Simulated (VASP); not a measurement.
Wanted: the native input for a VASP 6.6.1 run.

| Item | Value |
| --- | --- |
| Task | single point |
| Functional | PBE |
| Dispersion | D3(BJ) |
| Potentials or basis | VASP PAW PBE potentials, release 64 (S, Sn_d) |
| Cutoff | 400 eV |
| k mesh | 9 × 9 × 1 |
| Occupations | gaussian, width 0.02 eV |
| Spin | no spin polarisation |
| Dipole correction | yes |
| Further INCAR settings | ALGO = Normal; EDIFF = 1e-06; NBANDS = 20; NELMDL = -8 |

The structure of SnS2 lies in POSCAR:

```
SnS2
1.0
    3.7380000000      0.0000000000      0.0000000000
   -1.8690000000      3.2372029593      0.0000000000
    0.0000000000      0.0000000000     31.9155374534
S Sn
2 1
Direct
    0.0000000000      0.0000000000      0.4510883440
    0.6666666667      0.3333333333      0.5489403700
    0.3333333333      0.6666666667      0.5000147224
```

These files were run (other wordings do the same):

INCAR

```
PREC     = Accurate       # precision mode
ENCUT    = 400            # plane-wave cutoff, eV
EDIFF    = 1E-6           # SCF threshold, eV
ISMEAR   = 0              # smearing method
SIGMA    = 0.02           # smearing width, eV
LREAL    = F              # projectors in reciprocal space
LASPH    = T              # aspherical terms in the spheres
NELM     = 120            # most SCF steps
ALGO     = Normal         # electronic algorithm
ISIF     = 2              # what is computed and relaxed
LWAVE    = F              # write WAVECAR
LCHARG   = F              # write CHGCAR
LDIPOL   = T            
IDIPOL   = 3            
DIPOL    = 0.5 0.5 0.500
GGA      = PE             # functional
IVDW     = 12             # dispersion correction
NBANDS   = 20             # bands
GGA_COMPAT= F            
NELMDL   = -8
```

KPOINTS

```
Automatic mesh
0
Gamma
  9 9 1
```

Potentials or basis: VASP PAW PBE potentials, release 64 (S, Sn_d).

The run is started by

```bash
$ cat potpaw_PBE.64/S/POTCAR potpaw_PBE.64/Sn_d/POTCAR > POTCAR
$ mpirun -np 1 vasp_std > vasp.out
```

It gave:

The largest force is 0.965 eV/Å. The band gap on the k mesh is 1.33 eV, indirect (least direct gap 1.59 eV) and the dispersion energy per atom is -0.218 eV.

Caveat: spin-orbit coupling is left out, which moves the levels of the heavy elements.

Run time: 66 s on 1 thread of Intel(R) Xeon(R) 6975P-C (Granite Rapids), with other jobs on the host, peak memory 0.36 GiB.
